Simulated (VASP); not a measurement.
Wanted: the native input for a VASP 6.6.1 run.

| Quantity | Value |
| --- | --- |
| Task | single point |
| Functional | PBE |
| Potentials or basis | VASP PAW PBE potentials, release 64 (Al, N) |
| Cutoff | 600 eV |
| k mesh | 2 × 2 × 3 |
| Occupations | gaussian, width 0.01 eV |
| Spin | no spin polarisation |
| Dipole correction | no |
| Further INCAR settings | ALGO = Normal; EDIFF = 1e-06; NBANDS = 46 |

The structure of AlN lies in POSCAR:

```
AlN
1.0
    6.2595139158      0.0000000595      0.0000000000
   -3.1297570058      5.4208980345      0.0000000000
    0.0000000000      0.0000000000      5.0174032967
Al N
8 8
Direct
    0.3333333333      0.1666666667      0.4992353700
    0.1666666667      0.3333333333      0.9992353700
    0.3333333333      0.6666666667      0.4992353700
    0.1666666667      0.8333333333      0.9992353700
    0.8333333333      0.1666666667      0.4992353700
    0.6666666667      0.3333333333      0.9992353700
    0.8333333333      0.6666666667      0.4992353700
    0.6666666667      0.8333333333      0.9992353700
    0.3333333333      0.1666666667      0.8807646300
    0.1666666667      0.3333333333      0.3807646300
    0.3333333333      0.6666666667      0.8807646300
    0.1666666667      0.8333333333      0.3807646300
    0.8333333333      0.1666666667      0.8807646300
    0.6666666667      0.3333333333      0.3807646300
    0.8333333333      0.6666666667      0.8807646300
    0.6666666667      0.8333333333      0.3807646300
```

These files were run (other wordings do the same):

INCAR

```
  PREC = Accurate
  ENCUT = 600
  EDIFF = 1E-6
  ISMEAR = 0
  SIGMA = 0.01
  LREAL = F
  LASPH = T
  NELM = 120
  ALGO = Normal
  ISIF = 2
  LWAVE = F
  LCHARG = T
  GGA = PE
  LELF = T
  LVHAR = T
  NBANDS = 46
  GGA_COMPAT = F
```

KPOINTS

```
Automatic mesh
0
Gamma
  2 2 3
```

Potentials or basis: VASP PAW PBE potentials, release 64 (Al, N).

The run is started by

```console
$ cat potpaw_PBE.64/Al/POTCAR potpaw_PBE.64/N/POTCAR > POTCAR
$ mpirun -np 1 vasp_std > vasp.out
```

It gave:

- Pressure: -0.3 GPa
- Largest force: 0.015 eV/Å
- Band gap on the k mesh: 4.04 eV

Caveat: the k points lie up to 0.58 Å⁻¹ apart.

It took 59 s on 1 thread of Intel Xeon 8481C, with other jobs on the host, peak memory 0.3 GiB.
